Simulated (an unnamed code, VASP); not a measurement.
## Ba2H in VASP and in the unnamed code

```xyz
9
Lattice="6.8535 0.0000 0.0000 -3.4268 5.9353 0.0000 0.0000 0.0000 7.5393" Properties=species:S:1:pos:R:3 pbc="T T T"
Ba    1.9461    1.5782    0.9017
Ba    4.5137    0.8962    5.9279
Ba    3.8205    3.4609    3.4148
Ba    0.3937    2.4744    6.6376
Ba   -1.4807    4.3571    1.6114
Ba    1.0870    5.0391    4.1245
H     3.2122    0.0000    5.0262
H    -1.6061    2.7819    2.5131
H     1.8206    3.1534    0.0000
```

Alike in both runs: task relaxation of cell and atoms; functional PBE; k mesh 3 × 3 × 2; occupations gaussian, width 0.1 eV; no spin polarisation.

|  | VASP | unnamed code |
| --- | --- | --- |
| version | VASP 6.6.1 | unnamed code |
| potentials or method | VASP PAW PBE potentials, release 64 (Ba_sv, H) | scalar-relativistic, plane waves, PAW |
| plane-wave cutoff (eV) | 600 | 420 |
| valence electrons in the cell | 63 | 63 |

The unnamed code gave:

```
gap on the k mesh at the Fermi level, each at its own relaxed structure (eV)  : none
relaxed volume (Å³/atom)                                                      : 42.68
relaxed length of the cell vector where the two differ most in proportion (Å) : 8.669
```

Question: Estimate VASP's values.

Answer: gap on the k mesh at the Fermi level, each at its own relaxed structure (eV): none; relaxed volume (Å³/atom): 42.66; relaxed length of the cell vector where the two differ most in proportion (Å): 8.692.

A gap of «none» marks a metal or a gap that the smearing closes.

The k mesh is coarse, so the values compare programs but aren't converged. Spin-orbit coupling is off throughout. Noted on VASP's run: the volume moved by over 15 %.

Run times:

|  | VASP | unnamed code |
| --- | --- | --- |
| wall time | not given | 151 s |
| run on | 1 core | 1 thread |
| processor | Intel Xeon 6975P-C (Granite Rapids) | Intel Xeon Platinum 8259CL (Skylake/Cascade Lake) |
| launch command | `mpirun -np 1 vasp_std > vasp.out` | `dft run input.yaml --threads 1 --pin off --max-ram 2560MiB --backend cpu --events-out ev --progress --plain --runs-dir out` |

Each run was timed once on a host shared with other jobs, which can slow it. The unnamed code's time covers its whole relaxation, of 13 steps. The unnamed code was a development build. These times show the scale of the cost.
